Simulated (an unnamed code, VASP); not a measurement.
## One calculation of Te2Mo, two programs

```
Te Mo
1.0
     3.49643    0.00000    0.00000
    -1.74822    3.02800    0.00000
     0.00000    0.00000   13.70113
Te Mo
4 2
Direct
  0.33333 0.66667 0.61734
  0.66667 0.33333 0.11734
  0.33333 0.66667 0.88266
  0.66667 0.33333 0.38266
  0.33333 0.66667 0.25000
  0.66667 0.33333 0.75000
```

Alike in both runs: functional PBE; dispersion D3(BJ); k mesh 10 × 10 × 2; occupations gaussian, width 0.05 eV; collinear spin.

The unnamed code relaxed the structure, and its values are those at the end. VASP's run is a single point on that final structure, the one shown.

|  | VASP | unnamed code |
| --- | --- | --- |
| version | VASP 6.6.1 | unnamed code |
| potentials or method | VASP PAW PBE potentials, release 64 (Te, Mo_sv) | scalar-relativistic, plane waves, PAW |
| plane-wave cutoff (eV) | 500 | 420 |
| valence electrons in the cell | 52 | 92 |

VASP gave:

| Item | Value |
| --- | --- |
| gap on the k mesh at the Fermi level (eV) | 0.59 |
| least direct gap on the mesh (eV) | 1.16 |
| pressure (GPa) | 0.0 |
| rms of the force components (eV/Å) | 0.005 |
| net moment per atom (μB) | 0.00 |

**Question.** Which values does the unnamed code return?

**Answer.** gap on the k mesh at the Fermi level (eV): 0.60; least direct gap on the mesh (eV): 1.16; pressure (GPa): 0.0; rms of the force components (eV/Å): 0.002; net moment per atom (μB): 0.00.

VASP's potentials hold 52 valence electrons a cell and the unnamed code's 92, so a difference there can come from the potentials and not from the codes. The unnamed code's warnings: relaxed geometry near dispersion switch, seeded moment not kept.

Spin-orbit coupling is off throughout.

Run times:

|  | unnamed code | VASP |
| --- | --- | --- |
| wall time | 88 s | not given |
| run on | 4 threads | 1 core |
| processor | Intel Xeon at 2.7 GHz | Intel Xeon 8259CL |
| launch command | `dft run input.yaml --threads 4 --pin off --max-ram 10240MiB --backend cpu --events-out ev --progress --plain --runs-dir out` | `mpirun -np 1 vasp_std > vasp.out` |

Each time is that of a single run on a host shared with other jobs, which can slow it. The unnamed code's time covers its whole relaxation, of 6 steps. The unnamed code was a development build. These times show the scale of the cost.
